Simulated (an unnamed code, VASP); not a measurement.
Yb: VASP beside the unnamed code

The input INCAR:

```
PREC     = Accurate       # precision mode
ENCUT    = 520            # plane-wave cutoff, eV
EDIFF    = 1E-7           # SCF threshold, eV
ISMEAR   = -1             # smearing method
SIGMA    = 0.05           # smearing width, eV
LREAL    = False          # projectors in reciprocal space
LASPH    = True           # aspherical terms in the spheres
NELM     = 150            # most SCF steps
ALGO     = Normal         # electronic algorithm
ISIF     = 2              # what is computed and relaxed
LWAVE    = False          # write WAVECAR
LCHARG   = False          # write CHGCAR
ISPIN    = 2              # spin polarisation
MAGMOM   = 0.5            # initial moments
LORBIT   = 11             # projections on sites
NUPDOWN  = 0.5            # fixed moment
LMAXMIX  = 6              # l up to which the mixer works
GGA      = PS             # functional
NBANDS   = 22             # bands
```

File KPOINTS:

```
regular mesh
0
Gamma
  7 7 7
```

File POSCAR:

```
Yb
1.0
    0.0000000000      2.7431000000      2.7431000000
    2.7431000000      0.0000000000      2.7431000000
    2.7431000000      2.7431000000      0.0000000000
Yb
1
Direct
    0.0000000000      0.0000000000      0.0000000000
```

The input input.yaml:

```yaml
crystal:
  lattice:
    - [0.0, 2.7431, 2.7431]
    - [2.7431, 0.0, 2.7431]
    - [2.7431, 2.7431, 0.0]
  atoms:
    - { symbol: Yb, position: [0.0, 0.0, 0.0], spin: 0.5 }
hamiltonian:
  xc: pbesol
  pseudopotentials: { kind: paw }
magnetization:
  spin_polarized: true
  initial_magnetization: 0.5
  spin_locking: { lock_magnetization: hard }
kpoints:
  mp_grid: { grid: [7, 7, 7] }
scf:
  occupations: { method: fermi_dirac, width: 0.05 }
  lower_state_search: "off"
output:
  forces: true
  stress: true
  eigenvalues: true
  write_density: true
  write_potential: true
  elf: true
  volumetric_format: npy
```

Alike in both runs: task single point; functional PBEsol; k mesh 7 × 7 × 7; occupations fermi-dirac, width 0.05 eV; collinear spin; fixed moment 0.5 μB.

```csv
,VASP,unnamed code
version,VASP 6.6.1,unnamed code
potentials or method,"VASP PAW PBE potentials, release 64 (Yb)",unnamed-code PAW
plane-wave cutoff (eV),520,420
valence electrons in the cell,24,24
```

The unnamed code gave:

- pressure (GPa): -3.1
- net moment per atom (μB): 0.50
- size of the moment on the site where the two differ most (μB): 0.32

What did VASP give for the same quantities?

Pressure (GPa): -3.7; net moment per atom (μB): 0.50; size of the moment on the site where the two differ most (μB): 0.24.

VASP's potentials were made for PBE, not for PBEsol. Site moments also hang on the region over which each program counts them.

Neither program's run includes spin-orbit coupling.

Run times:

|  | VASP | unnamed code |
| --- | --- | --- |
| wall time | not given | 1.6 s |
| run on | 1 core | 2 threads |
| processor | virtual AMD Turin | Intel Xeon Platinum 8488C (Sapphire Rapids) |
| launch command | `mpirun -np 1 vasp_std > vasp.out` | `dft run input.yaml --threads 2 --pin off --max-ram 5632MiB --backend cpu --events-out ev --progress --plain --runs-dir out` |

Each time is that of a single run on a shared host, so it is rough. A time includes anything else that the run computed. The unnamed code was a development build. These times show the scale of the cost.
